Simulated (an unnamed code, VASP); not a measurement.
## TeW: VASP beside the unnamed code

```
W Te
1.0
     0.00000    2.78283    2.78283
     2.78283    0.00000    2.78283
     2.78283    2.78283    0.00000
W Te
1 1
Direct
  0.00000 0.00000 0.00000
  0.50000 0.50000 0.50000
```

Alike in both runs: task single point; functional PBEsol; k mesh 14 × 14 × 14; occupations gaussian, width 0.1 eV; collinear spin.

```csv
,VASP,unnamed code
version,VASP 6.6.1,unnamed code
potentials or method,"VASP PAW PBE potentials, release 64 (W_sv, Te)","scalar-relativistic, plane waves, PAW"
plane-wave cutoff (eV),520,420
valence electrons in the cell,20,30
```

```csv
,VASP,unnamed code,unnamed code less VASP
gap on the k mesh at the Fermi level (eV),none,none,-
pressure (GPa),-2.9,0.0,+2.88
net moment per atom (μB),0.00,0.95,+0.945
size of the moment on the site where the two differ most (μB),0.00,1.38,+1.382
```

The net moments are unlike, so the other rows may belong to different states. VASP's potentials were made for PBE, not for PBEsol. Site moments also hang on the region over which each program counts them. A gap of «none» marks a metal or a gap that the smearing closes. VASP's potentials hold 20 valence electrons a cell and the unnamed code's 30, so a difference there can come from the potentials and not from the codes.

Neither program's run includes spin-orbit coupling.

Time and hardware:

|  | VASP | unnamed code |
| --- | --- | --- |
| wall time | not given | 55 s |
| run on | 1 core | 1 thread |
| processor | Intel Xeon 6975P-C (Granite Rapids) | Intel Xeon at 2.5 GHz (Skylake/Cascade Lake) |
| launch command | `mpirun -np 1 vasp_std > vasp.out` | `dft run input.yaml --threads 1 --pin off --max-ram 2560MiB --backend cpu --events-out ev --progress --plain --runs-dir out` |

Each time is that of a single run on a shared host, so it is rough. A run may also have computed things that aren't shown. The unnamed code was a development build.
